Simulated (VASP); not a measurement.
# Ga9As8 (a cell with a defect): single point with PBE

System: Ga9As8 (a cell with a defect).

```
Ga As
1.0
     0.00000    5.75018    5.75018
     5.75018    0.00000    5.75018
     5.75018    5.75018    0.00000
Ga As
9 8
Direct
  0.99703 0.00010 0.99304
  0.01568 0.98370 0.52926
  0.97655 0.53055 0.04823
  0.01690 0.47596 0.54265
  0.48887 0.03358 0.93172
  0.51971 0.96255 0.44495
  0.49513 0.48724 0.01494
  0.52464 0.47903 0.48252
  0.23053 0.79015 0.27714
  0.10169 0.16682 0.10103
  0.16414 0.09225 0.64201
  0.11787 0.61619 0.18252
  0.10179 0.61165 0.68629
  0.60259 0.12775 0.09433
  0.64876 0.11939 0.56083
  0.61299 0.67201 0.08678
  0.63844 0.60463 0.62408
```

* Program: VASP 6.6.1
* Task: single point
* Functional: PBE
* Potentials or basis: VASP PAW PBE potentials, release 64 (Ga_d, As)
* Cutoff: 520 eV
* k mesh: 2 × 2 × 2
* Occupations: fermi-dirac, width 0.15 eV
* Spin: no spin polarisation

```json
{
 "Pressure": "5.1 GPa",
 "Largest force": "1.376 eV/Å",
 "Band gap on the k mesh": "zero (an odd number of electrons rules out a gap without spin polarisation)"
}
```

Forces on the atoms (eV/Å):
```
Ga   0.870  0.044 -0.907
Ga   0.533 -0.779  0.058
Ga  -0.092 -0.152 -0.483
Ga   0.207  0.034 -1.269
Ga   0.482 -0.720  0.425
Ga   0.805  1.002  0.042
Ga  -0.091 -0.602  0.628
Ga   0.820 -0.207  0.286
Ga   0.043  0.491  0.062
As  -0.082  0.208  0.174
As  -0.173 -1.023  0.495
As  -0.569 -0.677  0.690
As  -0.832  0.586  0.721
As  -0.852  0.301  0.776
As  -0.367  0.236 -0.355
As  -0.474  0.989 -0.832
As  -0.228  0.268 -0.510
```

Stress tensor (GPa, compression positive):
```
 4.93  0.69  0.56
 0.69  4.68 -1.59
 0.56 -1.59  5.70
```

Levels at points of the mesh, in eV from the Fermi level:
```
           k point  band 74  band 75  band 76  band 77  band 78  band 79  band 80  band 81  band 82  band 83
(0.00, 0.00, 0.00)    -1.49    -1.37    -0.96    -0.70    -0.63    -0.54    -0.22    -0.02     0.02     0.14
(0.50, 0.00, 0.00)    -1.79    -1.49    -1.46    -1.18    -0.72     0.06     0.38     0.57     0.91     0.99
(0.00, 0.50, 0.00)    -1.76    -1.53    -1.26    -0.97    -0.84     0.20     0.66     0.79     1.11     1.27
(0.00, 0.00, 0.50)    -1.71    -1.46    -1.31    -1.12    -1.02     0.27     0.48     0.69     0.99     1.39
(0.50, 0.50, 0.50)    -1.65    -1.54    -1.32    -1.31    -0.68     0.04     0.56     0.65     0.81     1.01
(0.50, 0.50, 0.00)    -2.10    -1.94    -1.60    -1.50    -0.01     0.33     1.11     1.47     1.56     1.81
(0.00, 0.50, 0.50)    -2.07    -1.82    -1.71    -1.45    -0.52     0.54     1.15     1.29     1.40     1.72
(0.50, 0.00, 0.50)    -1.98    -1.80    -1.71    -1.66    -0.33     0.72     1.00     1.26     1.41     1.69
```

Run time: 7.9 min on 1 thread of Intel(R) Xeon(R) Platinum 8488C (Sapphire Rapids) (shared host), peak memory 0.55 GiB.

Caveat: the k points lie up to 0.47 Å⁻¹ apart, too coarse for converged energies and pressures of a metal; an odd number of electrons without spin polarisation forces a metal; a magnetic or distorted state may lie lower.
